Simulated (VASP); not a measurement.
# AlFe (Pm-3m) in VASP: single point with revPBE

Aim: the single point of AlFe with revPBE.

Program: VASP 6.6.1. These are calculated values, not measurements. Logs are shortened: lines on timing, memory, paths and dates and some standing lists are left out, and cuts for length are marked.

### Step 1. The cell of the first run

The structure is cubic, space group Pm-3m (No. 221). Conventional cell: a = 2.910 Å, b = 2.910 Å, c = 2.910 Å, α = 90.00°, β = 90.00°, γ = 90.00°. Within 3.3 Å of Al (site symmetry m-3m) lie 8 Fe at 2.52 Å and 6 Al at 2.91 Å. Within 3.3 Å of Fe (site symmetry m-3m) lie 8 Al at 2.52 Å and 6 Fe at 2.91 Å.

### Step 2. Single point, revPBE, collinear spin, ferromagnetic start

Contents of INCAR:

```
SYSTEM = AlFe
PREC = Accurate
ENCUT = 600
EDIFF = 1E-6
ISMEAR = 1
SIGMA = 0.1
LREAL = .FALSE.
LASPH = .TRUE.
NELM = 200
ALGO = Normal
ISIF = 2
LWAVE = .FALSE.
LCHARG = .FALSE.
ISPIN = 2
MAGMOM = 0 3.5
LORBIT = 11
LMAXMIX = 4
GGA = RE
NBANDS = 16
GGA_COMPAT = .FALSE.
```

Contents of KPOINTS:

```
regular mesh
0
G
  7 7 7
  0 0 0
```

Contents of POSCAR:

```
AlFe
1.0
    2.9100000000      0.0000000000      0.0000000000
    0.0000000000      2.9100000000      0.0000000000
    0.0000000000      0.0000000000      2.9100000000
Al Fe
1 1
Direct
    0.0000000000      0.0000000000      0.0000000000
    0.5000000000      0.5000000000      0.5000000000
```

Potentials or basis: VASP PAW PBE potentials, release 64 (Al, Fe).

Started as:

```
$ cat potpaw_PBE.64/Al/POTCAR potpaw_PBE.64/Fe/POTCAR > POTCAR
$ mpirun -np 1 vasp_std > vasp.out
```

OUTCAR:

```text
SYSTEM = AlFe
   PREC = Accurate
   ENCUT = 600
   EDIFF = 1E-6
   ISMEAR = 1
   LREAL = .FALSE.
   LASPH = .TRUE.
   NELM = 200
   ISIF = 2
   ISPIN = 2
   LORBIT = 11
   GGA = RE

 ion  position               nearest neighbor table
   1  0.000  0.000  0.000-   2 2.52   2 2.52   2 2.52   2 2.52   2 2.52   2 2.52   2 2.52   2 2.52

   2  0.500  0.500  0.500-   1 2.52   1 2.52   1 2.52   1 2.52   1 2.52   1 2.52   1 2.52   1 2.52

  LATTYP: Found a simple cubic cell.
 ALAT       =     2.9100000000

  Lattice vectors:

 A1 = (   2.9100000000,   0.0000000000,   0.0000000000)
 A2 = (   0.0000000000,   2.9100000000,   0.0000000000)
 A3 = (   0.0000000000,   0.0000000000,   2.9100000000)

Analysis of symmetry for initial positions (statically):
=====================================================================
 Subroutine PRICEL returns:
 Original cell was already a primitive cell.

 Routine SETGRP: Setting up the symmetry group for a
 simple cubic supercell.

 Subroutine GETGRP returns: Found 48 space group operations
 (whereof 48 operations were pure point group operations)
 out of a pool of 48 trial point group operations.

The static configuration has the point symmetry O_h .

Analysis of symmetry for dynamics (positions and initial velocities):
=====================================================================
 Subroutine PRICEL returns:
 Original cell was already a primitive cell.

 Routine SETGRP: Setting up the symmetry group for a
 simple cubic supercell.

 Subroutine GETGRP returns: Found 48 space group operations
 (whereof 48 operations were pure point group operations)
 out of a pool of 48 trial point group operations.

The dynamic configuration has the point symmetry O_h .

Analysis of structural, dynamic, and magnetic symmetry:
=====================================================================
 Subroutine PRICEL returns:
 Original cell was already a primitive cell.

 Routine SETGRP: Setting up the symmetry group for a
 simple cubic supercell.

 Subroutine GETGRP returns: Found 48 space group operations
 (whereof 48 operations were pure point group operations)
 out of a pool of 48 trial point group operations.

The overall configuration has the point symmetry O_h .

 Subroutine INISYM returns: Found 48 space group operations
 (whereof 48 operations are pure point group operations),
 and found     1 'primitive' translations

----------------------------------------------------------------------------------------

                                     Primitive cell

  volume of cell :      24.6422

  direct lattice vectors                    reciprocal lattice vectors
     2.910000000  0.000000000  0.000000000     0.343642612  0.000000000  0.000000000
     0.000000000  2.910000000  0.000000000     0.000000000  0.343642612  0.000000000
     0.000000000  0.000000000  2.910000000     0.000000000  0.000000000  0.343642612

  length of vectors
     2.910000000  2.910000000  2.910000000     0.343642612  0.343642612  0.343642612

  position of ions in fractional coordinates (direct lattice)
     0.000000000  0.000000000  0.000000000
     0.500000000  0.500000000  0.500000000

  ion indices of the primitive-cell ions
   primitive index   ion index
                 1           1
                 2           2

----------------------------------------------------------------------------------------

 KPOINTS: regular mesh

Automatic generation of k-mesh.
 Grid dimensions read from file:
 generate k-points for:    7    7    7

 Generating k-lattice:

  Cartesian coordinates                     Fractional coordinates (reciprocal lattice)
     0.049091802  0.000000000  0.000000000     0.142857143  0.000000000  0.000000000
     0.000000000  0.049091802  0.000000000     0.000000000  0.142857143  0.000000000
     0.000000000  0.000000000  0.049091802     0.000000000  0.000000000  0.142857143

  Length of vectors
     0.049091802  0.049091802  0.049091802

  Shift w.r.t. Gamma in fractional coordinates (k-lattice)
     0.000000000  0.000000000  0.000000000

 Subroutine IBZKPT returns following result:
 ===========================================

 Found     20 irreducible k-points:

 Following reciprocal coordinates:
            Coordinates               Weight
  0.000000  0.000000  0.000000      1.000000
  0.142857  0.000000  0.000000      6.000000
  0.285714  0.000000  0.000000      6.000000
  0.428571  0.000000  0.000000      6.000000
  0.142857  0.142857  0.000000     12.000000
  0.285714  0.142857  0.000000     24.000000
[... 12 lines left out ...]
  0.428571  0.428571  0.285714     24.000000
  0.428571  0.428571  0.428571      8.000000
   k-points           NKPTS =     20   k-points in BZ     NKDIM =     20   number of bands    NBANDS=     16
   number of dos      NEDOS =    301   number of ions     NIONS =      2
   total plane-waves  NPLWV =  13824
   dimension x,y,z NGX =    24 NGY =   24 NGZ =   24
   dimension x,y,z NGXF=    48 NGYF=   48 NGZF=   48
   ions per type =               1   1
   NGX,Y,Z   is equivalent  to a cutoff of  13.71, 13.71, 13.71 a.u.
   NGXF,Y,Z  is equivalent  to a cutoff of  27.42, 27.42, 27.42 a.u.
 SYSTEM =  AlFe
   PREC   = accura    normal or accurate (medium, high low for compatibility)
   ISTART =      0    job   : 0-new  1-cont  2-samecut
   ICHARG =      2    charge: 1-file 2-atom 10-const
   ISPIN  =      2    spin polarized calculation?
   LNONCOLLINEAR =      F non collinear calculations
   LSORBIT =      F    spin-orbit coupling
   LASPH  =      T    aspherical Exc in radial PAW
   ENCUT  =  600.0 eV  44.10 Ry    6.64 a.u.   5.81  5.81  5.81*2*pi/ulx,y,z
   NELM   =    200;   NELMIN=  2; NELMDL= -5     # of ELM steps
   EDIFF  = 0.1E-05   stopping-criterion for ELM
   LREAL  =      F    real-space projection
   EDIFFG = 0.1E-04   stopping-criterion for IOM
   NSW    =      0    number of steps for IOM
   IBRION =     -1    ionic relax: 0-MD 1-quasi-New 2-CG
   NFREE  =      0    steps in history (QN), initial steepest desc. (CG)
   ISIF   =      2    stress and relaxation
   ISYM   =      2    0-nonsym 1-usesym 2-fastsym
   POTIM  = 0.5000    time-step for ionic-motion
   TEBEG  =    0.0;   TEEND  =   0.0 temperature during run
   PSTRESS=    0.0 pullay stress
   NELECT =      11.0000    total number of electrons
   NUPDOWN=      -1.0000    fix difference up-down
   EMIN   =  10.00;   EMAX   =-10.00  energy-range for DOS
   EFERMI =   0.00;   METHOD = LEGACY
   ISMEAR =     1;   SIGMA  =   0.10  broadening in eV -4-tet -1-fermi 0-gaus
   EFERMI_NEDOS =   21; number of points for ismear=-14 and -15
   IALGO  =     38    algorithm
   IMIX   =      4    mixing-type and parameters
     AMIX     =   0.40;   BMIX     =  1.00
     AMIX_MAG =   1.60;   BMIX_MAG =  1.00
  volume/ion in A,a.u.               =      12.32        83.15
  Fermi-wavevector in a.u.,A,eV,Ry     =   1.251160  2.364349 21.298567  1.565401
  Thomas-Fermi vector in A             =   2.385120
   LORBIT       =     11    0 simple, 1 ext, 2 COOP (PROOUT), +10 PAW based schemes
   GGA     = RE    functional components
   LHFCALC =     F    Hartree Fock is set to
   AEXX    =    0.0000 exact exchange contribution
   IVDW    =     0    specifies the selected vdW correction
   LEPSILON=     F    determine dielectric tensor
   LRPA    =     F    only Hartree local field effects (RPA)
 spin polarized calculation
 Methfessel and Paxton  Order N= 1 SIGMA  =   0.10
  energy-cutoff  :      600.00
  volume of cell :       24.64
 maximum number of plane-waves:       830
 NGX is ok and might be reduce to    24

 number of electron      10.9999994 magnetization       0.7596850

 Free energy of the ion-electron system (eV)
  ---------------------------------------------------
  ext. energy  EPLUGINS =         0.00000000
  ---------------------------------------------------
  free energy    TOTEN  =       -12.00864178 eV

  energy without entropy =      -12.00733154  energy(sigma->0) =      -12.00820503

 E-fermi :   7.7882     XC(G=0): -11.9156

 val. band max:        7.7614666584   @ k =   0.4286   0.2857   0.0000
 cond. band min:       7.7905663631   @ k =   0.1429   0.1429   0.1429
 fundamental gap:      0.0290997046
 Fermi energy:         7.7881794494

 spin component 1

 k-point     1 :       0.0000    0.0000    0.0000
  band No.  band energies     occupation
      1      -2.4654      1.00000
      2       5.3025      1.00000
      3       5.3025      1.00000
      4       7.2943      1.00000
      5       7.2943      1.00000
      6       7.2943      1.00000
[... 8 lines left out ...]
     15      29.0429      0.00000
     16      30.9284      0.00000
[... 343 lines left out ...]
 k-point    20 :       0.4286    0.4286    0.4286
  band No.  band energies     occupation
      1       3.9357      1.00000
      2       4.3518      1.00000
      3       4.3518      1.00000
      4       7.8031      0.37517
      5       7.8031      0.37512
      6       9.0224     -0.00000
[... 8 lines left out ...]
     15      33.8517      0.00000
     16      37.5376      0.00000
 Fermi energy:         7.7881794494

 spin component 2

 k-point     1 :       0.0000    0.0000    0.0000
  band No.  band energies     occupation
      1      -2.4823      1.00000
      2       5.7568      1.00000
      3       5.7568      1.00000
      4       8.2070     -0.00000
      5       8.2070     -0.00000
      6       8.2070     -0.00000
[... 8 lines left out ...]
     15      29.0585      0.00000
     16      30.8779      0.00000
[... 343 lines left out ...]
 k-point    20 :       0.4286    0.4286    0.4286
  band No.  band energies     occupation
      1       4.2790      1.00000
      2       4.7906      1.00000
      3       4.7906      1.00000
      4       8.4063     -0.00000
      5       8.4063     -0.00000
      6       9.2745     -0.00000
[... 8 lines left out ...]
     15      33.7090      0.00000
     16      37.4996      0.00000

------------------------ aborting loop because EDIFF is reached ----------------------------------------

  FORCE on cell =-STRESS in cart. coord.  units (eV):
  Direction    XX          YY          ZZ          XY          YZ          ZX
  --------------------------------------------------------------------------------------
  -------------------------------------------------------------------------------------
  Total       -0.4946941     -0.4946941     -0.4946941      0.0000000     -0.0000000     -0.0000000
  in kB      -32.1638755    -32.1638755    -32.1638755      0.0000000     -0.0000000     -0.0000000
  external PRESSURE =     -32.1638755 kB  Pullay stress =       0.0000000 kB

 VOLUME and BASIS-vectors are now :
 -----------------------------------------------------------------------------
  energy-cutoff  :      600.00
  volume of cell :       24.64
      direct lattice vectors                 reciprocal lattice vectors
     2.910000000  0.000000000  0.000000000     0.343642612  0.000000000  0.000000000
     0.000000000  2.910000000  0.000000000     0.000000000  0.343642612  0.000000000
     0.000000000  0.000000000  2.910000000     0.000000000  0.000000000  0.343642612

 POSITION                                       TOTAL-FORCE (eV/Angst)
 -----------------------------------------------------------------------------------
      0.00000      0.00000      0.00000         0.000000      0.000000      0.000000
      1.45500      1.45500      1.45500         0.000000      0.000000      0.000000
 -----------------------------------------------------------------------------------
    total drift:                                0.000000     -0.000000     -0.000000

  FREE ENERGIE OF THE ION-ELECTRON SYSTEM (eV)
  ---------------------------------------------------
  free  energy   TOTEN  =       -12.0086417757 eV

  energy  without entropy=      -12.0073315396  energy(sigma->0) =      -12.00820503

 total charge

# of ion       s       p       d       tot
------------------------------------------
    1        0.397   0.421   0.000   0.819
    2        0.415   0.475   6.447   7.337
--------------------------------------------------
tot          0.812   0.896   6.447   8.155

 magnetization (x)

# of ion       s       p       d       tot
------------------------------------------
    1       -0.009  -0.020   0.000  -0.029
    2       -0.002   0.005   0.817   0.820
--------------------------------------------------
tot         -0.011  -0.015   0.817   0.791
```

Run time: 13 s. Hardware: 1 thread of Intel Xeon 8481C, shared host; peak memory 0.15 GiB.

What came out:

* Free energy: -12.0086 eV
* Pressure: -3.2 GPa
* Net moment: 0.76 μB per cell
* Site moments: Al -0.03; Fe +0.82 μB
* Valence electrons inside the program's atomic spheres: Al 0.82; Fe 7.34

Levels at points of the mesh, in eV from the Fermi level:
Spin up:
| k point | band 2 | band 3 | band 4 | band 5 | band 6 | band 7 | band 8 | band 9 | band 10 | band 11 |
| --- | --- | --- | --- | --- | --- | --- | --- | --- | --- | --- |
| (0.00, 0.00, 0.00) | -2.49 | -2.49 | -0.49 | -0.49 | -0.49 | 6.11 | 6.11 | 6.11 | 9.02 | 9.02 |
Spin down:
| k point | band 3 | band 4 | band 5 | band 6 | band 7 | band 8 |
| --- | --- | --- | --- | --- | --- | --- |
| (0.00, 0.00, 0.00) | -2.03 | 0.42 | 0.42 | 0.42 | 6.11 | 6.11 |

Caveat: the cell stands under tension; the PAW data sets were made with another functional, which shifts forces and pressure a little.
